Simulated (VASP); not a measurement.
# MgI2 (P-3m1) in VASP: further runs

Runs on MgI2. Level: PBE. Tasks: single point.

All numbers are computed with VASP 6.6.1; they aren't measurements. Logs are shortened: lines on timing, memory, paths and dates and some standing lists are left out, and cuts for length are marked.

**1. The cell of the first run**

The structure is trigonal, space group P-3m1 (No. 164). Conventional cell: a = 4.208 Å, b = 4.208 Å, c = 7.520 Å, α = 90.00°, β = 90.00°, γ = 120.00°. Mg (site symmetry -3m) has 6 I at 2.95 Å within 3.9 Å. Within 3.9 Å of I (site symmetry 3m) lie 3 Mg at 2.95 Å.

**2. Single point, PBE (strain along c alone, the other axes held: -4.5 %, then relaxed in part)**

File INCAR:

```
SYSTEM = MgI2
  PREC = Accurate
  ENCUT = 520
  EDIFF = 1E-7
  ISMEAR = 0
  SIGMA = 0.02
  LREAL = .FALSE.
  LASPH = .TRUE.
  NELM = 80
  ALGO = Normal
  ISIF = 2
  LWAVE = .FALSE.
  LCHARG = .FALSE.
  GGA = PE
  NBANDS = 15
```

File KPOINTS:

```
regular mesh
0
G
  6 6 4
  0 0 0
```

File POSCAR:

```
MgI2
1.0
    4.2076333823      0.0000000000      0.0000000000
   -2.1038166912      3.6439173989      0.0000000000
    0.0000000000      0.0000000000      7.5195841963
Mg I
1 2
Direct
    0.0000000000      0.0000000000      0.0000000000
    0.3333333333      0.6666666667      0.7777481922
    0.6666666667      0.3333333333      0.2222518078
```

Potentials or basis: VASP PAW PBE potentials, release 64 (Mg, I).

Started as:

```console
cat potpaw_PBE.64/Mg/POTCAR potpaw_PBE.64/I/POTCAR > POTCAR
mpirun -np 1 vasp_std > vasp.out
```

OUTCAR:

```text
SYSTEM = MgI2
   PREC = Accurate
   ENCUT = 520
   EDIFF = 1E-7
   ISMEAR = 0
   LREAL = .FALSE.
   LASPH = .TRUE.
   NELM = 80
   ISIF = 2
   GGA = PE

 ion  position               nearest neighbor table
   1  0.000  0.000  0.000-   2 2.95   3 2.95   3 2.95   2 2.95   3 2.95   2 2.95
   2  0.333  0.667  0.778-   1 2.95   1 2.95   1 2.95
   3  0.667  0.333  0.222-   1 2.95   1 2.95   1 2.95

  LATTYP: Found a hexagonal cell.
 ALAT       =     4.2076333823
 C/A-ratio  =     1.7871291325

  Lattice vectors:

 A1 = (   4.2076333823,   0.0000000000,   0.0000000000)
 A2 = (  -2.1038166912,   3.6439173989,   0.0000000000)
 A3 = (   0.0000000000,   0.0000000000,   7.5195841963)

Analysis of symmetry for initial positions (statically):
=====================================================================
 Subroutine PRICEL returns:
 Original cell was already a primitive cell.

 Routine SETGRP: Setting up the symmetry group for a
 hexagonal supercell.

 Subroutine GETGRP returns: Found 12 space group operations
 (whereof 12 operations were pure point group operations)
 out of a pool of 24 trial point group operations.

The static configuration has the point symmetry D_3d.

Analysis of symmetry for dynamics (positions and initial velocities):
=====================================================================
 Subroutine PRICEL returns:
 Original cell was already a primitive cell.

 Routine SETGRP: Setting up the symmetry group for a
 hexagonal supercell.

 Subroutine GETGRP returns: Found 12 space group operations
 (whereof 12 operations were pure point group operations)
 out of a pool of 24 trial point group operations.

The dynamic configuration has the point symmetry D_3d.

 Subroutine INISYM returns: Found 12 space group operations
 (whereof 12 operations are pure point group operations),
 and found     1 'primitive' translations

----------------------------------------------------------------------------------------

                                     Primitive cell

  volume of cell :     115.2923

  direct lattice vectors                    reciprocal lattice vectors
     4.207633382  0.000000000  0.000000000     0.237663292  0.137214965  0.000000000
    -2.103816691  3.643917399  0.000000000     0.000000000  0.274429931  0.000000000
     0.000000000  0.000000000  7.519584196     0.000000000  0.000000000  0.132986077

  length of vectors
     4.207633382  4.207633382  7.519584196     0.274429931  0.274429931  0.132986077

  position of ions in fractional coordinates (direct lattice)
     0.000000000  0.000000000  0.000000000
     0.333333333  0.666666667  0.777748192
     0.666666667  0.333333333  0.222251808

  ion indices of the primitive-cell ions
   primitive index   ion index
                 1           1
                 2           2
                 3           3

----------------------------------------------------------------------------------------

 KPOINTS: regular mesh

Automatic generation of k-mesh.
 Grid dimensions read from file:
 generate k-points for:    6    6    4

 Generating k-lattice:

  Cartesian coordinates                     Fractional coordinates (reciprocal lattice)
     0.039610549  0.022869161  0.000000000     0.166666667  0.000000000  0.000000000
     0.000000000  0.045738322  0.000000000     0.000000000  0.166666667  0.000000000
     0.000000000  0.000000000  0.033246519     0.000000000  0.000000000  0.250000000

  Length of vectors
     0.045738322  0.045738322  0.033246519

  Shift w.r.t. Gamma in fractional coordinates (k-lattice)
     0.000000000  0.000000000  0.000000000

 Subroutine IBZKPT returns following result:
 ===========================================

 Found     24 irreducible k-points:

 Following reciprocal coordinates:
            Coordinates               Weight
  0.000000  0.000000  0.000000      1.000000
  0.166667  0.000000  0.000000      6.000000
  0.333333  0.000000  0.000000      6.000000
  0.500000  0.000000  0.000000      3.000000
  0.166667  0.166667  0.000000      6.000000
  0.333333  0.166667  0.000000     12.000000
[... 16 lines left out ...]
  0.333333  0.166667  0.500000     12.000000
  0.333333  0.333333  0.500000      2.000000
   k-points           NKPTS =     24   k-points in BZ     NKDIM =     24   number of bands    NBANDS=     15
   number of dos      NEDOS =    301   number of ions     NIONS =      3
   total plane-waves  NPLWV =  57344
   dimension x,y,z NGX =    32 NGY =   32 NGZ =   56
   dimension x,y,z NGXF=    64 NGYF=   64 NGZF=  112
   ions per type =               1   2
   NGX,Y,Z   is equivalent  to a cutoff of  12.64, 12.64, 12.38 a.u.
   NGXF,Y,Z  is equivalent  to a cutoff of  25.29, 25.29, 24.76 a.u.
 SYSTEM =  MgI2
   PREC   = accura    normal or accurate (medium, high low for compatibility)
   ISTART =      0    job   : 0-new  1-cont  2-samecut
   ICHARG =      2    charge: 1-file 2-atom 10-const
   ISPIN  =      1    spin polarized calculation?
   LNONCOLLINEAR =      F non collinear calculations
   LSORBIT =      F    spin-orbit coupling
   LASPH  =      T    aspherical Exc in radial PAW
   ENCUT  =  520.0 eV  38.22 Ry    6.18 a.u.   7.82  7.82 13.98*2*pi/ulx,y,z
   NELM   =     80;   NELMIN=  2; NELMDL= -5     # of ELM steps
   EDIFF  = 0.1E-06   stopping-criterion for ELM
   LREAL  =      F    real-space projection
   EDIFFG = 0.1E-05   stopping-criterion for IOM
   NSW    =      0    number of steps for IOM
   IBRION =     -1    ionic relax: 0-MD 1-quasi-New 2-CG
   NFREE  =      0    steps in history (QN), initial steepest desc. (CG)
   ISIF   =      2    stress and relaxation
   ISYM   =      2    0-nonsym 1-usesym 2-fastsym
   POTIM  = 0.5000    time-step for ionic-motion
   TEBEG  =    0.0;   TEEND  =   0.0 temperature during run
   PSTRESS=    0.0 pullay stress
   NELECT =      16.0000    total number of electrons
   NUPDOWN=      -1.0000    fix difference up-down
   EMIN   =  10.00;   EMAX   =-10.00  energy-range for DOS
   EFERMI =   0.00;   METHOD = LEGACY
   ISMEAR =     0;   SIGMA  =   0.02  broadening in eV -4-tet -1-fermi 0-gaus
   EFERMI_NEDOS =   21; number of points for ismear=-14 and -15
   IALGO  =     38    algorithm
   IMIX   =      4    mixing-type and parameters
     AMIX     =   0.40;   BMIX     =  1.00
     AMIX_MAG =   1.60;   BMIX_MAG =  1.00
  volume/ion in A,a.u.               =      38.43       259.34
  Fermi-wavevector in a.u.,A,eV,Ry     =   0.847581  1.601697  9.774347  0.718394
  Thomas-Fermi vector in A             =   1.963110
   LORBIT       =      0    0 simple, 1 ext, 2 COOP (PROOUT), +10 PAW based schemes
   GGA     = PE    functional components
   LHFCALC =     F    Hartree Fock is set to
   AEXX    =    0.0000 exact exchange contribution
   IVDW    =     0    specifies the selected vdW correction
   LEPSILON=     F    determine dielectric tensor
   LRPA    =     F    only Hartree local field effects (RPA)
 non-spin polarized calculation
 Gauss-broadening in eV      SIGMA  =   0.02
  energy-cutoff  :      520.00
  volume of cell :      115.29
 maximum number of plane-waves:      3138
 NGX is ok and might be reduce to    32

 number of electron      16.0000000 magnetization

 Free energy of the ion-electron system (eV)
  ---------------------------------------------------
  ext. energy  EPLUGINS =         0.00000000
  ---------------------------------------------------
  free energy    TOTEN  =        -7.73712276 eV

  energy without entropy =       -7.73712276  energy(sigma->0) =       -7.73712276

 E-fermi :   1.2942     XC(G=0):  -7.6341

 val. band max:        1.2123012148   @ k =   0.0000   0.0000   0.0000
 cond. band min:       4.8164526095   @ k =   0.5000   0.0000   0.5000
 fundamental gap:      3.6041513947
 Fermi energy:         1.2941980641

 k-point     1 :       0.0000    0.0000    0.0000
  band No.  band energies     occupation
      1     -10.5535      2.00000
      2      -9.9944      2.00000
      3      -1.8429      2.00000
      4       0.9129      2.00000
      5       0.9129      2.00000
      6       1.0365      2.00000
      7       1.2123      2.00000
      8       1.2123      2.00000
      9       4.9044      0.00000
     10       6.0985      0.00000
     11       7.9117      0.00000
     12       7.9117      0.00000
     13       8.3664      0.00000
     14       9.3821      0.00000
     15       9.3821      0.00000

 k-point     2 :       0.1667    0.0000    0.0000
  band No.  band energies     occupation
      1     -10.4272      2.00000
      2      -9.9253      2.00000
      3      -1.7023      2.00000
      4      -0.0305      2.00000
      5       0.4491      2.00000
      6       0.6278      2.00000
      7       1.0304      2.00000
      8       1.1510      2.00000
      9       5.6993      0.00000
     10       6.6562      0.00000
     11       7.4225      0.00000
     12       8.3057      0.00000
     13       8.4505      0.00000
     14       9.3483      0.00000
     15       9.7433      0.00000

 k-point     3 :       0.3333    0.0000    0.0000
  band No.  band energies     occupation
      1     -10.1309      2.00000
      2      -9.7989      2.00000
      3      -1.7340      2.00000
      4      -1.1310      2.00000
      5      -0.3494      2.00000
      6       0.2191      2.00000
      7       0.8308      2.00000
      8       0.9418      2.00000
      9       5.3005      0.00000
     10       6.7131      0.00000
     11       7.3826      0.00000
     12       8.5109      0.00000
     13       8.6319      0.00000
     14       9.4751      0.00000
     15      10.1336      0.00000

 k-point     4 :       0.5000    0.0000    0.0000
  band No.  band energies     occupation
      1      -9.9304      2.00000
      2      -9.7693      2.00000
      3      -2.1298      2.00000
      4      -1.4440      2.00000
      5      -0.2213      2.00000
      6       0.0508      2.00000
      7       0.5599      2.00000
      8       0.8314      2.00000
      9       4.8832      0.00000
     10       6.6465      0.00000
     11       6.9881      0.00000
     12       8.4234      0.00000
     13       8.8334      0.00000
     14      10.0927      0.00000
     15      10.3148      0.00000
[... 307 lines left out ...]
 k-point    22 :       0.1667    0.1667    0.5000
  band No.  band energies     occupation
      1     -10.1802      2.00000
      2      -9.8664      2.00000
      3      -1.5422      2.00000
      4      -0.8175      2.00000
      5      -0.2304      2.00000
      6       0.4606      2.00000
      7       0.5312      2.00000
      8       0.7669      2.00000
      9       5.8845      0.00000
     10       7.1188      0.00000
     11       7.8953      0.00000
     12       8.1339      0.00000
     13       8.5193      0.00000
     14       8.8524      0.00000
     15       9.9208      0.00000

 k-point    23 :       0.3333    0.1667    0.5000
  band No.  band energies     occupation
      1      -9.9254      2.00000
      2      -9.7768      2.00000
      3      -1.9345      2.00000
      4      -1.3712      2.00000
      5      -0.5148      2.00000
      6      -0.0807      2.00000
      7       0.5216      2.00000
      8       0.7461      2.00000
      9       5.5064      0.00000
     10       6.9905      0.00000
     11       7.6158      0.00000
     12       8.1539      0.00000
     13       8.2987      0.00000
     14       9.7150      0.00000
     15      10.3086      0.00000

 k-point    24 :       0.3333    0.3333    0.5000
  band No.  band energies     occupation
      1      -9.7913      2.00000
      2      -9.7913      2.00000
      3      -1.7710      2.00000
      4      -1.1785      2.00000
      5      -1.1785      2.00000
      6      -0.6525      2.00000
      7       0.6648      2.00000
      8       0.6648      2.00000
      9       5.8649      0.00000
     10       7.2565      0.00000
     11       7.2565      0.00000
     12       8.7870      0.00000
     13       9.5609      0.00000
     14       9.6237      0.00000
     15       9.9446      0.00000

------------------------ aborting loop because EDIFF is reached ----------------------------------------

  FORCE on cell =-STRESS in cart. coord.  units (eV):
  Direction    XX          YY          ZZ          XY          YZ          ZX
  --------------------------------------------------------------------------------------
  -------------------------------------------------------------------------------------
  Total       -0.0184379     -0.0184379      0.0467897      0.0000000      0.0000000      0.0000000
  in kB       -0.2562258     -0.2562258      0.6502207      0.0000000      0.0000000      0.0000000
  external PRESSURE =       0.0459230 kB  Pullay stress =       0.0000000 kB

 VOLUME and BASIS-vectors are now :
 -----------------------------------------------------------------------------
  energy-cutoff  :      520.00
  volume of cell :      115.29
      direct lattice vectors                 reciprocal lattice vectors
     4.207633382  0.000000000  0.000000000     0.237663292  0.137214965  0.000000000
    -2.103816691  3.643917399  0.000000000     0.000000000  0.274429931  0.000000000
     0.000000000  0.000000000  7.519584196     0.000000000  0.000000000  0.132986077

 POSITION                                       TOTAL-FORCE (eV/Angst)
 -----------------------------------------------------------------------------------
      0.00000      0.00000      0.00000         0.000000      0.000000      0.000000
     -0.00000      2.42928      5.84834        -0.000000      0.000000      0.012447
      2.10382      1.21464      1.67124         0.000000     -0.000000     -0.012447
 -----------------------------------------------------------------------------------
    total drift:                               -0.000000      0.000000     -0.000000

  FREE ENERGIE OF THE ION-ELECTRON SYSTEM (eV)
  ---------------------------------------------------
  free  energy   TOTEN  =        -7.7371227638 eV

  energy  without entropy=       -7.7371227638  energy(sigma->0) =       -7.73712276
```

Wall time 33 s (1 thread of Intel Xeon Platinum 8275CL at 3.00GHz (Skylake/Cascade Lake), shared host); peak memory 0.24 GiB.

What came out:

```
Free energy            : -7.7371 eV
Pressure               : 0.0 GPa
Largest force          : 0.012 eV/Å
Band gap on the k mesh : 3.60 eV (least direct gap 3.69 eV)
```

Forces in eV/Å, atoms in the order of the input:
```
Mg   0.000  0.000  0.000
I    0.000  0.000  0.012
I    0.000  0.000 -0.012
```

Levels at points of the mesh, in eV from the valence-band top:
```
           k point  band 4  band 5  band 6  band 7  band 8  band 9  band 10  band 11  band 12  band 13
(0.00, 0.00, 0.00)   -0.30   -0.30   -0.18    0.00    0.00    3.69     4.89     6.70     6.70     7.15
(0.50, 0.00, 0.00)   -2.66   -1.43   -1.16   -0.65   -0.38    3.67     5.43     5.78     7.21     7.62
(0.00, 0.00, 0.50)   -0.94   -0.27   -0.27   -0.03   -0.03    4.42     4.89     6.63     6.63     7.54
(0.50, 0.00, 0.50)   -2.80   -1.11   -1.11   -0.63   -0.46    3.60     5.42     5.78     6.29     7.59
```

Caveat: the cell differs from its parent crystal (strain along c alone, the other axes held: -4.5 %, then relaxed in part); spin-orbit coupling is left out, which moves the levels of the heavy elements; this functional lacks dispersion, which binds layers or chains, so the pressure and a relaxed spacing across them are unreliable. A k mesh can miss the band edges.

**3. Single point, PBE**

This run uses another cell than the first one, of 40.24 Å³/atom.

File INCAR:

```
PREC = Accurate
ENCUT = 520
EDIFF = 1E-7
ISMEAR = 0
SIGMA = 0.02
LREAL = False
LASPH = True
NELM = 60
ALGO = Normal
ISIF = 2
LWAVE = False
LCHARG = True
GGA = PE
LELF = True
LVHAR = True
NBANDS = 15
```

File KPOINTS:

```
regular mesh
0
Gamma
  6 6 4
```

File POSCAR:

```
MgI2
1.0
    4.2076333823      0.0000000000      0.0000000000
   -2.1038166912      3.6439173989      0.0000000000
    0.0000000000      0.0000000000      7.8739101532
Mg I
1 2
Direct
    0.0000000000      0.0000000000      0.0000000000
    0.3333333333      0.6666666667      0.7875523626
    0.6666666667      0.3333333333      0.2124476374
```

Potentials or basis: VASP PAW PBE potentials, release 64 (Mg, I).

Started as:

```console
cat potpaw_PBE.64/Mg/POTCAR potpaw_PBE.64/I/POTCAR > POTCAR
mpirun -np 1 vasp_std > vasp.out
```

Wall time 34 s (1 thread of Intel Xeon Platinum 8275CL at 3.00GHz (Skylake/Cascade Lake), shared host); peak memory 0.25 GiB.

Results (log left out):

```yaml
Free_energy: -7.7389 eV
Pressure: 0.0 GPa
Largest_force: 0.010 eV/Å
Band_gap_on_the_k_mesh: 3.61 eV (least direct gap 3.71 eV)
```

Forces on the atoms (eV/Å):
```
Mg   0.000  0.000  0.000
I    0.000  0.000  0.010
I    0.000  0.000 -0.010
```

Levels at points of the mesh, in eV from the valence-band top:
| k point | band 5 | band 6 | band 7 | band 8 | band 9 | band 10 | band 11 | band 12 |
| --- | --- | --- | --- | --- | --- | --- | --- | --- |
| (0.00, 0.00, 0.00) | -0.28 | -0.28 | 0.00 | 0.00 | 3.71 | 4.90 | 6.69 | 6.69 |
| (0.50, 0.00, 0.00) | -1.37 | -1.14 | -0.63 | -0.39 | 3.66 | 5.45 | 5.79 | 7.28 |
| (0.00, 0.00, 0.50) | -0.27 | -0.27 | -0.02 | -0.02 | 4.35 | 4.89 | 6.65 | 6.65 |
| (0.50, 0.00, 0.50) | -1.17 | -1.11 | -0.63 | -0.43 | 3.61 | 5.44 | 5.76 | 6.32 |

Caveat: spin-orbit coupling is left out, which moves the levels of the heavy elements; this functional lacks dispersion, which binds layers or chains, so the pressure and a relaxed spacing across them are unreliable. A k mesh can miss the band edges.
